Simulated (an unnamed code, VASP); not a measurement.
**Two plane-wave programs on Cu**

```
Cu
1.0
     2.29513    0.00000    0.00000
    -1.14756    1.98764    0.00000
     0.00000    0.00000   26.53502
Cu
6
Cartesian
  0.0000 0.0000 9.9195
  1.1476 0.6625 7.6951
  0.0000 1.3251 12.1511
  0.0000 0.0000 16.6155
  1.1476 0.6625 14.3839
  0.0000 1.3251 18.8399
```

Change from the starting cell: strain -0.080 along x and y, +0.080 along z, atoms carried along.

Alike in both runs: task single point; functional PBEsol; k mesh 24 × 24 × 2; occupations gaussian, width 0.15 eV; no spin polarisation.

```csv
,VASP,unnamed code
version,VASP 6.6.1,unnamed code
potentials or method,"VASP PAW PBE potentials, release 64 (Cu)","scalar-relativistic, plane waves, PAW"
plane-wave cutoff (eV),520,420
valence electrons in the cell,66,114
```

|  | VASP | unnamed code | unnamed code less VASP |
| --- | --- | --- | --- |
| gap on the k mesh at the Fermi level (eV) | none | none | - |
| rms of the force components (eV/Å) | 0.040 | 0.043 | +0.0038 |

VASP's potentials were made for PBE, not for PBEsol. Atom by atom the forces differ by 0.007 eV/Å (rms over components). A gap of «none» marks a metal or a gap that the smearing closes. VASP's potentials hold 66 valence electrons a cell and the unnamed code's 114, so a difference there can come from the potentials and not from the codes.

How long it took:

- unnamed code: 34 s of wall time on 2 threads of an Intel Xeon at 2.7 GHz, started by `dft run input.yaml --threads 2 --pin off --max-ram 5120MiB --backend cpu --events-out ev --progress --plain --runs-dir out`.

Each time is that of a single run on a host shared with other jobs, which can slow it. A time includes anything else that the run computed. The unnamed code was a development build. These times show the scale of the cost.
